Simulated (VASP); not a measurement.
# GaN (P6_3mc) in VASP: electric field gradients with PBE

Aim: the electric field gradients of GaN with PBE.

All numbers are computed with VASP 6.6.1; they aren't measurements. Logs are shortened: lines on timing, memory, paths and dates and some standing lists are left out, and cuts for length are marked.

### 1 The cell of the first run

It takes space group P6_3mc (No. 186, hexagonal). Conventional cell: a = 3.180 Å, b = 3.180 Å, c = 5.166 Å, α = 90.00°, β = 90.00°, γ = 120.00°. Ga (site symmetry 3m) has 4 N at 1.94 to 1.95 Å within 2.6 Å. Within 2.6 Å of N (site symmetry 3m) lie 4 Ga at 1.94 to 1.95 Å.

### 2 Electric field gradients, PBE

INCAR

```
PREC = Accurate
ENCUT = 520
EDIFF = 1E-8
ISMEAR = -1
SIGMA = 0.01
LREAL = F
LASPH = T
NELM = 120
ALGO = Normal
ISIF = 2
LWAVE = F
LCHARG = F
GGA = PE
LEFG = T
NBANDS = 26
GGA_COMPAT = F
```

KPOINTS

```
regular mesh
0
Gamma
  10 10 5
```

POSCAR

```
GaN
1.0
    3.1799996605      0.0000000000      0.0000000000
   -1.5899998303      2.7539604900      0.0000000000
    0.0000000000      0.0000000000      5.1660000000
Ga N
2 2
Direct
    0.3333333333      0.6666666667      0.0000000000
    0.6666666667      0.3333333333      0.5000000000
    0.3333333333      0.6666666667      0.3750000000
    0.6666666667      0.3333333333      0.8750000000
```

Potentials or basis: VASP PAW PBE potentials, release 64 (Ga_d, N).

Launch:

```bash
cat potpaw_PBE.64/Ga_d/POTCAR potpaw_PBE.64/N/POTCAR > POTCAR
mpirun -np 1 vasp_std > vasp.out
```

OUTCAR:

```text
PREC = Accurate
   ENCUT = 520
   EDIFF = 1E-8
   ISMEAR = -1
   LREAL = F
   LASPH = T
   NELM = 120
   ISIF = 2
   GGA = PE

 ion  position               nearest neighbor table
   1  0.333  0.667  0.000-   3 1.94   4 1.95   4 1.95   4 1.95
   2  0.667  0.333  0.500-   4 1.94   3 1.95   3 1.95   3 1.95
   3  0.333  0.667  0.375-   1 1.94   2 1.95   2 1.95   2 1.95
   4  0.667  0.333  0.875-   2 1.94   1 1.95   1 1.95   1 1.95

  LATTYP: Found a hexagonal cell.
 ALAT       =     3.1799996605
 C/A-ratio  =     1.6245284753

  Lattice vectors:

 A1 = (   3.1799996605,   0.0000000000,   0.0000000000)
 A2 = (  -1.5899998303,   2.7539604900,   0.0000000000)
 A3 = (   0.0000000000,   0.0000000000,   5.1660000000)

Analysis of symmetry for initial positions (statically):
=====================================================================
 Subroutine PRICEL returns:
 Original cell was already a primitive cell.

 Routine SETGRP: Setting up the symmetry group for a
 hexagonal supercell.

 Subroutine GETGRP returns: Found 12 space group operations
 (whereof  6 operations were pure point group operations)
 out of a pool of 24 trial point group operations.

The static configuration has the point symmetry C_3v.
 The point group associated with its full space group is C_6v.

Analysis of symmetry for dynamics (positions and initial velocities):
=====================================================================
 Subroutine PRICEL returns:
 Original cell was already a primitive cell.

 Routine SETGRP: Setting up the symmetry group for a
 hexagonal supercell.

 Subroutine GETGRP returns: Found 12 space group operations
 (whereof  6 operations were pure point group operations)
 out of a pool of 24 trial point group operations.

The dynamic configuration has the point symmetry C_3v.
 The point group associated with its full space group is C_6v.

 Subroutine INISYM returns: Found 12 space group operations
 (whereof  6 operations are pure point group operations),
 and found     1 'primitive' translations

----------------------------------------------------------------------------------------

                                     Primitive cell

  volume of cell :      45.2417

  direct lattice vectors                    reciprocal lattice vectors
     3.179999661  0.000000000  0.000000000     0.314465442  0.181556708  0.000000000
    -1.589999830  2.753960490  0.000000000     0.000000000  0.363113416  0.000000000
     0.000000000  0.000000000  5.166000000     0.000000000  0.000000000  0.193573364

  length of vectors
     3.179999661  3.179999661  5.166000000     0.363113416  0.363113416  0.193573364

  position of ions in fractional coordinates (direct lattice)
     0.333333333  0.666666667  0.000000000
     0.666666667  0.333333333  0.500000000
     0.333333333  0.666666667  0.375000000
     0.666666667  0.333333333  0.875000000

  ion indices of the primitive-cell ions
   primitive index   ion index
                 1           1
                 2           2
                 3           3
                 4           4

----------------------------------------------------------------------------------------

 KPOINTS: regular mesh

Automatic generation of k-mesh.
 Grid dimensions read from file:
 generate k-points for:   10   10    5

 Generating k-lattice:

  Cartesian coordinates                     Fractional coordinates (reciprocal lattice)
     0.031446544  0.018155671  0.000000000     0.100000000  0.000000000  0.000000000
     0.000000000  0.036311342  0.000000000     0.000000000  0.100000000  0.000000000
     0.000000000  0.000000000  0.038714673     0.000000000  0.000000000  0.200000000

  Length of vectors
     0.036311342  0.036311342  0.038714673

  Shift w.r.t. Gamma in fractional coordinates (k-lattice)
     0.000000000  0.000000000  0.000000000

 Subroutine IBZKPT returns following result:
 ===========================================

 Found     42 irreducible k-points:

 Following reciprocal coordinates:
            Coordinates               Weight
  0.000000  0.000000  0.000000      1.000000
  0.100000  0.000000  0.000000      6.000000
  0.200000  0.000000  0.000000      6.000000
  0.300000  0.000000  0.000000      6.000000
  0.400000  0.000000  0.000000      6.000000
  0.500000  0.000000  0.000000      3.000000
[... 16 lines left out ...]
  0.300000  0.100000  0.200000     24.000000
  0.400000  0.100000  0.200000     24.000000
 [... further k-points ...]
   k-points           NKPTS =     42   k-points in BZ     NKDIM =     42   number of bands    NBANDS=     26
   number of dos      NEDOS =    301   number of ions     NIONS =      4
   total plane-waves  NPLWV =  23040
   dimension x,y,z NGX =    24 NGY =   24 NGZ =   40
   dimension x,y,z NGXF=    48 NGYF=   48 NGZF=   80
   ions per type =               2   2
   NGX,Y,Z   is equivalent  to a cutoff of  12.55, 12.55, 12.87 a.u.
   NGXF,Y,Z  is equivalent  to a cutoff of  25.09, 25.09, 25.74 a.u.
 SYSTEM =  unknown system
   PREC   = accura    normal or accurate (medium, high low for compatibility)
   ISTART =      0    job   : 0-new  1-cont  2-samecut
   ICHARG =      2    charge: 1-file 2-atom 10-const
   ISPIN  =      1    spin polarized calculation?
   LNONCOLLINEAR =      F non collinear calculations
   LSORBIT =      F    spin-orbit coupling
   LASPH  =      T    aspherical Exc in radial PAW
   ENCUT  =  520.0 eV  38.22 Ry    6.18 a.u.   5.91  5.91  9.61*2*pi/ulx,y,z
   NELM   =    120;   NELMIN=  2; NELMDL= -5     # of ELM steps
   EDIFF  = 0.1E-07   stopping-criterion for ELM
   LREAL  =      F    real-space projection
   EDIFFG = 0.1E-06   stopping-criterion for IOM
   NSW    =      0    number of steps for IOM
   IBRION =     -1    ionic relax: 0-MD 1-quasi-New 2-CG
   NFREE  =      0    steps in history (QN), initial steepest desc. (CG)
   ISIF   =      2    stress and relaxation
   ISYM   =      2    0-nonsym 1-usesym 2-fastsym
   POTIM  = 0.5000    time-step for ionic-motion
   TEBEG  =    0.0;   TEEND  =   0.0 temperature during run
   PSTRESS=    0.0 pullay stress
   NELECT =      36.0000    total number of electrons
   NUPDOWN=      -1.0000    fix difference up-down
   EMIN   =  10.00;   EMAX   =-10.00  energy-range for DOS
   EFERMI =   0.00;   METHOD = LEGACY
   ISMEAR =    -1;   SIGMA  =   0.01  broadening in eV -4-tet -1-fermi 0-gaus
   EFERMI_NEDOS =   21; number of points for ismear=-14 and -15
   IALGO  =     38    algorithm
   IMIX   =      4    mixing-type and parameters
     AMIX     =   0.40;   BMIX     =  1.00
     AMIX_MAG =   1.60;   BMIX_MAG =  1.00
  volume/ion in A,a.u.               =      11.31        76.33
  Fermi-wavevector in a.u.,A,eV,Ry     =   1.517036  2.866783 31.312431  2.301399
  Thomas-Fermi vector in A             =   2.626346
   LORBIT       =      0    0 simple, 1 ext, 2 COOP (PROOUT), +10 PAW based schemes
   GGA     = PE    functional components
   LHFCALC =     F    Hartree Fock is set to
   AEXX    =    0.0000 exact exchange contribution
   IVDW    =     0    specifies the selected vdW correction
   LEPSILON=     F    determine dielectric tensor
   LRPA    =     F    only Hartree local field effects (RPA)
 non-spin polarized calculation
  energy-cutoff  :      520.00
  volume of cell :       45.24
 maximum number of plane-waves:      1236
 NGX is ok and might be reduce to    24

 number of electron      36.0000002 magnetization

 Free energy of the ion-electron system (eV)
  ---------------------------------------------------
  ext. energy  EPLUGINS =         0.00000000
  ---------------------------------------------------
  free energy    TOTEN  =       -24.28495820 eV

  energy without entropy =      -24.28495820  energy(sigma->0) =      -24.28495820

 E-fermi :   5.6870     XC(G=0): -11.7223

 val. band max:        5.4323600182   @ k =   0.0000   0.0000   0.0000
 cond. band min:       7.4049990098   @ k =   0.0000   0.0000   0.0000
 fundamental gap:      1.9726389917
 Fermi energy:         5.6870138146

 k-point     1 :       0.0000    0.0000    0.0000
  band No.  band energies     occupation
      1     -10.6378      2.00000
      2      -9.6778      2.00000
      3      -8.0238      2.00000
      4      -8.0025      2.00000
      5      -8.0025      2.00000
      6      -7.9379      2.00000
[... 685 lines left out ...]
     25      17.3904      0.00000
     26      18.8424      0.00000

 [... further k-points ...]
[... 5 lines left out ...]
  --------------------------------------------------------------------------------------
  -------------------------------------------------------------------------------------
  Total        1.8646673      1.8646673      2.4779494     -0.0000000     -0.0000000      0.0000000
  in kB       66.0347818     66.0347818     87.7533759     -0.0000000     -0.0000000      0.0000000
  external PRESSURE =      73.2743132 kB  Pullay stress =       0.0000000 kB

 VOLUME and BASIS-vectors are now :
 -----------------------------------------------------------------------------
  energy-cutoff  :      520.00
  volume of cell :       45.24
      direct lattice vectors                 reciprocal lattice vectors
     3.179999661  0.000000000  0.000000000     0.314465442  0.181556708  0.000000000
    -1.589999830  2.753960490  0.000000000     0.000000000  0.363113416  0.000000000
     0.000000000  0.000000000  5.166000000     0.000000000  0.000000000  0.193573364

 POSITION                                       TOTAL-FORCE (eV/Angst)
 -----------------------------------------------------------------------------------
     -0.00000      1.83597      0.00000         0.000000     -0.000000     -0.134550
      1.59000      0.91799      2.58300        -0.000000      0.000000     -0.134550
     -0.00000      1.83597      1.93725         0.000000      0.000000      0.134550
      1.59000      0.91799      4.52025         0.000000      0.000000      0.134550
 -----------------------------------------------------------------------------------
    total drift:                               -0.000001     -0.000001     -0.000219

  FREE ENERGIE OF THE ION-ELECTRON SYSTEM (eV)
  ---------------------------------------------------
  free  energy   TOTEN  =       -24.2849582042 eV

  energy  without entropy=      -24.2849582042  energy(sigma->0) =      -24.28495820

 Electric field gradients (V/A^2)
---------------------------------------------------------------------
 ion       V_xx      V_yy      V_zz      V_xy      V_xz      V_yz
---------------------------------------------------------------------
   1       1.150     1.155    -2.305     0.004    -0.000     0.000
   2       1.150     1.155    -2.305     0.004     0.000    -0.000
   3      -0.396    -0.397     0.792    -0.001    -0.000     0.000
   4      -0.396    -0.397     0.792    -0.001     0.000    -0.000
---------------------------------------------------------------------

 Electric field gradients after diagonalization (V/A^2)
 (convention: |V_zz| > |V_xx| > |V_yy|)
----------------------------------------------------------------------
 ion       V_xx      V_yy      V_zz     asymmetry (V_yy - V_xx)/ V_zz
----------------------------------------------------------------------
   1       1.157     1.148    -2.305       0.004
   2       1.157     1.148    -2.305       0.004
   3      -0.397    -0.395     0.792       0.003
   4      -0.397    -0.395     0.792       0.003
----------------------------------------------------------------------

           NMR quadrupolar parameters

 Cq : quadrupolar parameter    Cq=e*Q*V_zz/h
 eta: asymmetry parameters     (V_yy - V_xx)/ V_zz
 Q  : nuclear electric quadrupole moment in mb (millibarn)
----------------------------------------------------------------------
 ion       Cq(MHz)       eta       Q (mb)
----------------------------------------------------------------------
   1      -0.006       0.004       1.000
   2      -0.006       0.004       1.000
   3       0.002       0.003       1.000
   4       0.002       0.003       1.000
----------------------------------------------------------------------
```

It took 38 s on 1 thread of Intel Xeon (Emerald Rapids), shared host; peak memory 0.18 GiB.

Results:

- Free energy: -24.2850 eV
- Pressure: 7.3 GPa
- Largest force: 0.135 eV/Å
- Band gap on the k mesh: 1.97 eV
- Largest electric field gradient by atom: Ga -2.3; N +0.8 V/Å²

Forces in eV/Å, atoms in the order of the input:
```
Ga   0.000  0.000 -0.135
Ga   0.000  0.000 -0.135
N    0.000  0.000  0.135
N    0.000  0.000  0.135
```

Levels at points of the mesh, in eV from the valence-band top:
| k point | band 16 | band 17 | band 18 | band 19 | band 20 | band 21 |
| --- | --- | --- | --- | --- | --- | --- |
| (0.00, 0.00, 0.00) | -0.06 | 0.00 | 0.00 | 1.97 | 4.30 | 9.26 |
| (0.50, 0.00, 0.00) | -2.78 | -2.26 | -0.99 | 5.08 | 5.61 | 6.08 |

Electric field gradients, principal values (V/Å²):
```
atom   least  middle  greatest (by size)
1 Ga   1.148   1.157              -2.305
2 Ga   1.148   1.157              -2.305
 3 N  -0.395  -0.397               0.792
 4 N  -0.395  -0.397               0.792
```

Caveat: the cell stands under pressure; without QUAD_EFG the Cq values of the log hold for a quadrupole moment of 1 mb, not for the nuclei. A hybrid or GW would open this gap; PBE tends to underestimate it.
